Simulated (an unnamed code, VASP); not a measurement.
## Two plane-wave programs on BaTiO3

Contents of INCAR:

```
PREC = Accurate
ENCUT = 1340
EDIFF = 1E-6
ISMEAR = 0
SIGMA = 0.05
LREAL = F
LASPH = T
NELM = 120
ALGO = Normal
ISIF = 2
LWAVE = F
LCHARG = T
GGA = PE
LELF = T
LVHAR = T
NBANDS = 28
GGA_COMPAT = F
```

The input KPOINTS:

```
regular mesh
0
Gamma
  8 8 6
```

Contents of POSCAR:

```
BaTiO3
1.0
    3.9853536613      0.0000000000      0.0000000000
    0.0000000000      3.9853536613      0.0000000000
    0.0000000000      0.0000000000      4.2018072460
Ba Ti O
1 1 3
Direct
    0.0000000000      0.0000000000      0.9863187693
    0.5000000000      0.5000000000      0.4690806688
    0.5000000000      0.5000000000      0.0378497747
    0.5000000000      0.0000000000      0.5173753936
    0.0000000000      0.5000000000      0.5173753936
```

Input for the unnamed code:

```yaml
crystal:
  lattice:
    - [3.9853536613, 0.0, 0.0]
    - [0.0, 3.9853536613, 0.0]
    - [0.0, 0.0, 4.201807246]
  atoms:
    - { symbol: Ba, position: [0.0, 0.0, 0.9863187693] }
    - { symbol: Ti, position: [0.5, 0.5, 0.4690806688] }
    - { symbol: O, position: [0.5, 0.5, 0.0378497747] }
    - { symbol: O, position: [0.5, 0.0, 0.5173753936] }
    - { symbol: O, position: [0.0, 0.5, 0.5173753936] }
basis:
  ecutwfc: 420
kpoints:
  mp_grid: { grid: [8, 8, 6] }
hamiltonian:
  xc: pbe
scf:
  occupations: { method: gaussian, width: 0.05 }
output:
  forces: true
  stress: true
  eigenvalues: true
```

Alike in both runs: task single point; functional PBE; k mesh 8 × 8 × 6; occupations gaussian, width 0.05 eV; no spin polarisation.

```csv
,VASP,unnamed code
version,VASP 6.6.1,unnamed code
potentials or method,"VASP PAW PBE potentials, release 64 (Ba_sv, Ti_sv, O_h)","scalar-relativistic, plane waves, PAW"
plane-wave cutoff (eV),1340,420
valence electrons in the cell,40,40
```

|  | VASP | unnamed code | unnamed code less VASP |
| --- | --- | --- | --- |
| gap on the k mesh at the Fermi level (eV) | 1.79 | 1.84 | +0.050 |
| least direct gap on the mesh (eV) | 2.36 | 2.39 | +0.032 |
| pressure (GPa) | 1.4 | 0.0 | -1.38 |
| rms of the force components (eV/Å) | 0.021 | 0.000 | -0.0208 |

Atom by atom the forces differ by 0.022 eV/Å (rms over components).

Neither program's run includes spin-orbit coupling.

Cost of the runs:

- unnamed code: 4.7 s of wall time on 2 threads of an Arm Neoverse V2, started by `dft run input.yaml --threads 2 --pin off --max-ram 5120MiB --backend cpu --events-out ev --progress --plain --runs-dir out`.

Each run was timed once on a host shared with other jobs, which can slow it. A time includes anything else that the run computed. The unnamed code was a development build.
